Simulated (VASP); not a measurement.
# CoO (I4/mmm) in VASP: further runs, part 2 of 2

VASP 6.6.1.

### Step 4. Single point, PBE+U

This run uses another cell than the first one, of 9.58 Å³/atom.

INCAR

```
PREC     = Accurate       # precision mode
ENCUT    = 700            # plane-wave cutoff, eV
EDIFF    = 1E-6           # SCF threshold, eV
ISMEAR   = 0              # smearing method
SIGMA    = 0.02           # smearing width, eV
LREAL    = False          # projectors in reciprocal space
LASPH    = True           # aspherical terms in the spheres
NELM     = 200            # most SCF steps
ALGO     = Normal         # electronic algorithm
ISIF     = 2              # what is computed and relaxed
LWAVE    = False          # write WAVECAR
LCHARG   = True           # write CHGCAR
LMAXMIX  = 4              # l up to which the mixer works
LDAU     = True           # DFT+U
LDAUTYPE = 2            
LDAUL    = 2 -1           # shell
LDAUU    = 3.32 0         # U, eV
LDAUJ    = 0 0          
LDAUPRINT= 1            
GGA      = PE             # functional
LELF     = True           # ELF
LVHAR    = True         
NBANDS   = 18             # bands
GGA_COMPAT= False
```

KPOINTS

```
regular mesh
0
Gamma
  12 12 12
```

POSCAR

```
CoO
1.0
   -1.5080001529      1.5080001529      2.1072499549
    1.5080001529     -1.5080001529      2.1072499549
    1.5080001529      1.5080001529     -2.1072499549
Co O
1 1
Direct
    0.0000000000      0.0000000000      0.0000000000
    0.5000000000      0.5000000000      0.0000000000
```

Potentials or basis: VASP PAW PBE potentials, release 64 (Co_sv, O).

Run with:

```bash
cat potpaw_PBE.64/Co_sv/POTCAR potpaw_PBE.64/O/POTCAR > POTCAR
mpirun -np 1 vasp_std > vasp.out
```

OUTCAR:

```text
PREC = Accurate
   ENCUT = 700
   EDIFF = 1E-6
   ISMEAR = 0
   LREAL = False
   LASPH = True
   NELM = 200
   ISIF = 2
   GGA = PE

 ion  position               nearest neighbor table
   1  0.000  0.000  0.000-   2 2.11   2 2.11   2 2.13   2 2.13   2 2.13   2 2.13
   2  0.500  0.500  0.000-   1 2.11   1 2.11   1 2.13   1 2.13   1 2.13   1 2.13

  LATTYP: Found a body centered tetragonal cell.
 ALAT       =     3.0160003058
 C/A-ratio  =     1.3973804650

  Lattice vectors:

 A1 = (  -1.5080001529,   1.5080001529,   2.1072499549)
 A2 = (   1.5080001529,  -1.5080001529,   2.1072499549)
 A3 = (   1.5080001529,   1.5080001529,  -2.1072499549)

Analysis of symmetry for initial positions (statically):
=====================================================================
 Subroutine PRICEL returns:
 Original cell was already a primitive cell.

 Routine SETGRP: Setting up the symmetry group for a
 body centered tetragonal supercell.

 Subroutine GETGRP returns: Found 16 space group operations
 (whereof 16 operations were pure point group operations)
 out of a pool of 16 trial point group operations.

The static configuration has the point symmetry D_4h.

Analysis of symmetry for dynamics (positions and initial velocities):
=====================================================================
 Subroutine PRICEL returns:
 Original cell was already a primitive cell.

 Routine SETGRP: Setting up the symmetry group for a
 body centered tetragonal supercell.
[... 173 lines left out ...]
  o =  0.3679  v =  0.0000  0.0000  0.0000  0.0000  0.0000  1.0000  0.0000  0.0000  0.0000  0.0000      0.0000  0.0000  0.0000  0.0000  0.0000  0.0000  0.0000  0.0000  0.0000  0.0000
  o =  0.9083  v =  0.0000  0.0000  0.0000  0.0000  1.0000  0.0000  0.0000  0.0000  0.0000  0.0000      0.0000  0.0000  0.0000  0.0000  0.0000  0.0000  0.0000  0.0000  0.0000  0.0000
  o =  0.9083  v =  0.0000  0.0000  0.0000  0.0000  0.0000  0.0000  0.0000  0.0000  0.0000  1.0000      0.0000  0.0000  0.0000  0.0000  0.0000  0.0000  0.0000  0.0000  0.0000  0.0000
  o =  0.9092  v =  0.0000 -1.0000  0.0000  0.0058  0.0000  0.0000  0.0000  0.0000  0.0000  0.0000      0.0000  0.0000  0.0000  0.0000  0.0000  0.0000  0.0000  0.0000  0.0000  0.0000
  o =  0.9092  v =  0.0000  0.0000  0.0000  0.0000  0.0000  0.0000 -1.0000  0.0000  0.0058  0.0000      0.0000  0.0000  0.0000  0.0000  0.0000  0.0000  0.0000  0.0000  0.0000  0.0000
  o =  0.9092  v =  0.0000  0.0000  0.0000  0.0000  0.0000  0.0000 -0.0058  0.0000 -1.0000  0.0000      0.0000  0.0000  0.0000  0.0000  0.0000  0.0000  0.0000  0.0000  0.0000  0.0000
  o =  0.9092  v =  0.0000 -0.0058  0.0000 -1.0000  0.0000  0.0000  0.0000  0.0000  0.0000  0.0000      0.0000  0.0000  0.0000  0.0000  0.0000  0.0000  0.0000  0.0000  0.0000  0.0000

 number of electron      23.0000007 magnetization

 Free energy of the ion-electron system (eV)
  ---------------------------------------------------
  ext. energy  EPLUGINS =         0.00000000
  ---------------------------------------------------
  free energy    TOTEN  =       -10.18392051 eV

  energy without entropy =      -10.18331066  energy(sigma->0) =      -10.18361558

 E-fermi :   9.2109     XC(G=0): -12.6956

 val. band max:        9.2099619784   @ k =  -0.2500  -0.3333   0.0833
 cond. band min:       9.2149841534   @ k =   0.3333   0.3333   0.0833
 fundamental gap:      0.0050221750
 Fermi energy:         9.2108725526

 k-point     1 :       0.0000    0.0000    0.0000
  band No.  band energies     occupation
      1     -85.7260      2.00000
      2     -49.0871      2.00000
      3     -48.9944      2.00000
      4     -48.9943      2.00000
      5     -11.4475      2.00000
      6       5.5773      2.00000
[... 481 lines left out ...]
      5     -10.4030      2.00000
      6       1.6836      2.00000
[... 10 lines left out ...]
     17      23.9751      0.00000
     18      28.2285      0.00000

 [... further k-points ...]

------------------------ aborting loop because EDIFF is reached ----------------------------------------

  FORCE on cell =-STRESS in cart. coord.  units (eV):
  Direction    XX          YY          ZZ          XY          YZ          ZX
  --------------------------------------------------------------------------------------
  -------------------------------------------------------------------------------------
  Total       -2.1784116     -2.1784116     -2.2234111      0.0000000      0.0000000     -0.0000000
  in kB     -182.0839652   -182.0839652   -185.8452837      0.0000000      0.0000000     -0.0000000
  external PRESSURE =    -183.3377380 kB  Pullay stress =       0.0000000 kB

 VOLUME and BASIS-vectors are now :
 -----------------------------------------------------------------------------
  energy-cutoff  :      700.00
  volume of cell :       19.17
      direct lattice vectors                 reciprocal lattice vectors
    -1.508000153  1.508000153  2.107249955     0.000000000  0.331564953  0.237276076
     1.508000153 -1.508000153  2.107249955     0.331564953  0.000000000  0.237276076
     1.508000153  1.508000153 -2.107249955     0.331564953  0.331564953  0.000000000

 POSITION                                       TOTAL-FORCE (eV/Angst)
 -----------------------------------------------------------------------------------
      0.00000      0.00000      0.00000         0.000000     -0.000000     -0.000000
      0.00000      0.00000      2.10725        -0.000000      0.000000      0.000000
 -----------------------------------------------------------------------------------
    total drift:                                0.000000     -0.000000     -0.000000

  FREE ENERGIE OF THE ION-ELECTRON SYSTEM (eV)
  ---------------------------------------------------
  free  energy   TOTEN  =       -10.1839205073 eV

  energy  without entropy=      -10.1833106614  energy(sigma->0) =      -10.18361558
```

OSZICAR:

```text
N       E                     dE             d eps       ncg     rms          rms(c)
DAV:   1     0.270579383891E+03    0.27058E+03   -0.15479E+04  7346   0.354E+03
DAV:   2     0.323200657853E+01   -0.26735E+03   -0.25801E+03  8624   0.807E+02
DAV:   3    -0.106909267091E+02   -0.13923E+02   -0.13675E+02  8460   0.167E+02
DAV:   4    -0.108897484950E+02   -0.19882E+00   -0.19856E+00  7852   0.178E+01
DAV:   5    -0.108961427852E+02   -0.63943E-02   -0.63940E-02  7664   0.294E+00    0.132E+01
DAV:   6    -0.112045516692E+02   -0.30841E+00   -0.17216E+01  8916   0.858E+01    0.172E+01
DAV:   7    -0.985231515188E+01    0.13522E+01   -0.85068E+00  7652   0.662E+01    0.544E+00
DAV:   8    -0.101151927608E+02   -0.26288E+00   -0.48823E-01  7600   0.998E+00    0.205E+00
DAV:   9    -0.101847683958E+02   -0.69576E-01   -0.94636E-02  9382   0.369E+00    0.416E-01
DAV:  10    -0.101834082482E+02    0.13601E-02   -0.10135E-02  8454   0.201E+00    0.199E-01
DAV:  11    -0.101839095562E+02   -0.50131E-03   -0.12390E-03  8496   0.636E-01    0.789E-02
DAV:  12    -0.101839189678E+02   -0.94116E-05   -0.11910E-04  7276   0.153E-01    0.169E-02
DAV:  13    -0.101839193778E+02   -0.41001E-06   -0.37085E-05 10166   0.123E-01    0.205E-02
DAV:  14    -0.101839211129E+02   -0.17351E-05   -0.55617E-06  6068   0.413E-02    0.154E-02
DAV:  15    -0.101839205073E+02    0.60556E-06   -0.80247E-06  5696   0.688E-02
   1 F= -.10183921E+02 E0= -.10183616E+02  d E =-.609846E-03
```

stdout:

```text
POSCAR found type information on POSCAR CoO
 POSCAR found :  2 types and       2 ions
 scaLAPACK will be used
 LDA part: xc-table for (Slater+PW92), standard interpolation
 POSCAR, INCAR and KPOINTS ok, starting setup
 FFT: planning ... GRIDC
 FFT: planning ... GRID_SOFT
 FFT: planning ... GRID
 WAVECAR not read
 entering main loop
```

Wall time 46 s (1 thread of Intel Xeon 6975P-C (Granite Rapids), shared host); peak memory 0.22 GiB.

What came out:

- Free energy: -10.1839 eV
- Pressure: -18.3 GPa
- Band gap on the k mesh: zero (an odd number of electrons rules out a gap without spin polarisation)

Levels at points of the mesh, in eV from the Fermi level:
```csv
k point,band 8,band 9,band 10,band 11,band 12,band 13,band 14,band 15,band 16,band 17
"(0.00, 0.00, 0.00)",-3.58,-2.96,-2.96,-2.86,-0.94,-0.88,1.03,16.69,17.92,17.92
"(0.50, 0.00, 0.00)",-5.62,-2.01,-2.01,-1.65,1.56,1.68,5.02,9.36,13.46,13.74
"(0.50, 0.50, 0.00)",-4.71,-3.88,-1.85,-1.81,-0.47,-0.03,6.21,9.62,11.65,15.83
"(0.50, 0.50, 0.50)",-4.79,-3.83,-1.86,-1.86,-0.47,0.00,6.22,9.77,11.52,15.78
```

Eigenvalues of the final occupation matrices:
```tsv
site	spin	trace	eigenvalues
site 1 d	1	3.43	0.33 0.37 0.91 0.91 0.91
site 1 d	2	3.43	0.33 0.37 0.91 0.91 0.91
```

Caveat: the cell stands under tension; an odd number of electrons without spin polarisation forces a metal; a magnetic or distorted state may lie lower; the run has no spin polarisation; U without spin polarisation on a metal has little footing.

### Step 5. Single point, PBE+U

This run uses another cell than the first one, of 8.82 Å³/atom.

INCAR

```
SYSTEM = CoO
  PREC = Accurate
  ENCUT = 700
  EDIFF = 1E-6
  ISMEAR = 0
  SIGMA = 0.02
  LREAL = .False.
  LASPH = .True.
  NELM = 200
  ALGO = Normal
  ISIF = 2
  LWAVE = .False.
  LCHARG = .True.
  LMAXMIX = 4
  LDAU = .True.
  LDAUTYPE = 2
  LDAUL = 2 -1
  LDAUU = 3.32 0
  LDAUJ = 0 0
  LDAUPRINT = 1
  GGA = PE
  LELF = .True.
  LVHAR = .True.
  NBANDS = 18
  GGA_COMPAT = .False.
```

KPOINTS

```
regular mesh
0
Gamma
  12 12 12
  0 0 0
```

POSCAR

```
CoO
1.0
   -1.4666640986      1.4666640986      2.0494877602
    1.4666640986     -1.4666640986      2.0494877602
    1.4666640986      1.4666640986     -2.0494877602
Co O
1 1
Direct
    0.0000000000      0.0000000000      0.0000000000
    0.5000000000      0.5000000000      0.0000000000
```

Run with:

```bash
cat potpaw_PBE.64/Co_sv/POTCAR potpaw_PBE.64/O/POTCAR > POTCAR
mpirun -np 1 vasp_std > vasp.out
```

Wall time 2.3 min (1 thread of AMD EPYC 7R43 (Zen 3), shared host); peak memory 0.18 GiB.

It converged, with:

```
Free energy            : -10.2907 eV
Pressure               : -4.6 GPa
Band gap on the k mesh : zero (an odd number of electrons rules out a gap without spin polarisation)
```

Stress tensor (GPa, compression positive):
```
-4.67  0.00  0.00
 0.00 -4.67  0.00
 0.00  0.00 -4.53
```

Levels at points of the mesh, in eV from the Fermi level:
```tsv
k point	band 10	band 11	band 12	band 13	band 14	band 15
(0.00, 0.00, 0.00)	-3.19	-3.08	-1.12	-1.06	1.48	16.93
(0.50, 0.00, 0.00)	-2.08	-1.67	1.73	1.86	5.19	10.15
(0.50, 0.50, 0.00)	-1.88	-1.85	-0.58	0.03	6.78	10.15
(0.50, 0.50, 0.50)	-1.90	-1.90	-0.58	0.07	6.78	10.30
```

Eigenvalues of the final occupation matrices:
| site | spin | trace | eigenvalues |
| --- | --- | --- | --- |
| site 1 d | 1 | 3.44 | 0.34 0.38 0.91 0.91 0.91 |
| site 1 d | 2 | 3.44 | 0.34 0.38 0.91 0.91 0.91 |

Caveat: the cell stands under tension; an odd number of electrons without spin polarisation forces a metal; a magnetic or distorted state may lie lower; the run has no spin polarisation; U without spin polarisation on a metal has little footing.

### Step 6. The runs side by side

| cell | gap on the mesh (eV) | pressure (GPa) |
| --- | --- | --- |
| a = 2.851 Å, angles 119.6, 119.6, 90.7°, 2 atoms | none | 11.2 |
| a = 2.998 Å, angles 119.6, 119.6, 90.7°, 2 atoms | none | -18.3 |
| a = 2.916 Å, angles 119.6, 119.6, 90.7°, 2 atoms | none | -4.6 |

Alike in all rows: task single point; level PBE+U; potentials or basis VASP PAW PBE potentials, release 64 (Co_sv, O); no spin polarisation; Co d U = 3.32 eV; k mesh 12 × 12 × 12; cutoff (eV) 700; smearing gaussian 0.02 eV.

Caveats: an odd number of electrons without spin polarisation forces a metal; a magnetic or distorted state may lie lower; the run has no spin polarisation; U without spin polarisation on a metal has little footing; the cell stands under tension (at least some runs); the cell stands under pressure (at least some runs).

Absolute energies hang on the potentials; compare differences alone.
